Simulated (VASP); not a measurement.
The system is Be2Se.

```
Be Se
1.0
     4.03009    0.00000    0.00000
    -2.01505    3.49016    0.00000
     0.00000    0.00000    2.81156
Be Se
2 1
Direct
  0.33333 0.66667 0.51482
  0.66667 0.33333 0.48518
  0.00000 0.00000 0.00000
```

The cell was generated, and may not be a known phase.

```yaml
Program: VASP 6.6.1
Task: relaxation of cell and atoms
Functional: PBE
Potentials_or_basis: VASP PAW PBE potentials, release 64 (Be, Se)
Cutoff: 600 eV
k_mesh: 12 × 12 × 16
Occupations: gaussian, width 0.1 eV
Spin: no spin polarisation
```

At the start: pressure 0.2 GPa; volume 13.18 Å³/atom.

Question: Where does the relaxation end?

Answer: Over 39 steps the energy falls by 578.6 meV/atom and the volume is 13.97 Å³/atom (+6.0 %); space group P6/mmm (No. 191, to 0.1 Å) before, P-3m1 (No. 164, to 0.1 Å).

The path:
```tsv
step	energy change (eV)	largest force (eV/Å)	pressure (GPa)	volume (Å³)
1	0.0000	0.0245	0.24	39.55
2	-0.1769	0.0077	0.06	39.62
3	-0.7519	0.0414	0.64	39.31
4	0.2556	0.6853	12.93	36.67
5	-0.8095	0.0958	1.73	39.00
6	-0.8100	0.1083	1.93	38.94
7	-0.8167	0.1333	-0.98	40.62
8	-0.8178	0.1264	-0.19	40.14
9	-0.8210	0.1457	-0.27	40.18
10	-0.8325	0.1970	-0.52	40.29
11	-0.8607	0.2616	-0.97	40.52
12	-0.9084	0.2170	-1.55	40.97
13	-0.8075	0.3052	-0.86	41.86
14	-0.9126	0.1628	-1.62	41.12
15	-0.9128	0.1619	-1.61	41.12
16	-0.9135	0.1590	-1.61	41.12
17	-0.9148	0.1535	-1.60	41.13
18	-0.9173	0.1413	-1.58	41.15
19	-0.9215	0.1140	-1.54	41.19
20	-0.9263	0.0479	-1.40	41.26
21	-0.9314	0.0461	-1.36	41.24
22	-0.9468	0.0402	-1.24	41.20
23	-0.9772	0.0272	-0.98	41.11
24	-1.0378	0.0093	-0.42	40.93
25	-1.1633	0.1398	0.73	40.53
26	-1.3476	0.8126	4.13	39.61
27	-1.4559	0.8865	3.80	39.97
28	-1.5958	1.1253	4.33	40.82
29	-1.6643	0.7974	1.84	41.73
30	-1.7144	0.2633	-1.95	43.37
31	-1.7147	0.2251	-2.21	43.50
32	-1.7274	0.1484	-1.42	42.93
33	-1.7344	0.0391	-0.25	42.17
34	-1.7345	0.0316	-0.17	42.12
35	-1.7350	0.0306	-0.06	42.03
36	-1.7356	0.0289	0.09	41.90
37	-1.7350	0.0240	0.42	41.63
38	-1.7356	0.0280	0.18	41.83
39	-1.7357	0.0079	-0.02	41.91
```

Final structure:
```yaml
crystal:
  lattice:
    - [3.35349, 0.00000, 0.00000]
    - [-1.67675, 2.90421, 0.00000]
    - [0.00000, 0.00000, 4.30321]
  atoms:
    - { symbol: Be, position: [0.33333, 0.66667, 0.68758] }
    - { symbol: Be, position: [0.66667, 0.33333, 0.31242] }
    - { symbol: Se, position: [0.00000, 0.00000, 0.00000] }
```

Caveat: a cell axis changed by over 15 % at a fixed basis, so the end point is rough.

The PBE cell relaxation behind this (3 atoms in its input) took 12 min of wall time on one MPI rank of AMD EPYC 9R45 (Zen 5). Command: `mpirun -np 1 vasp_std > vasp.out`. The host was shared, so the time is rough.
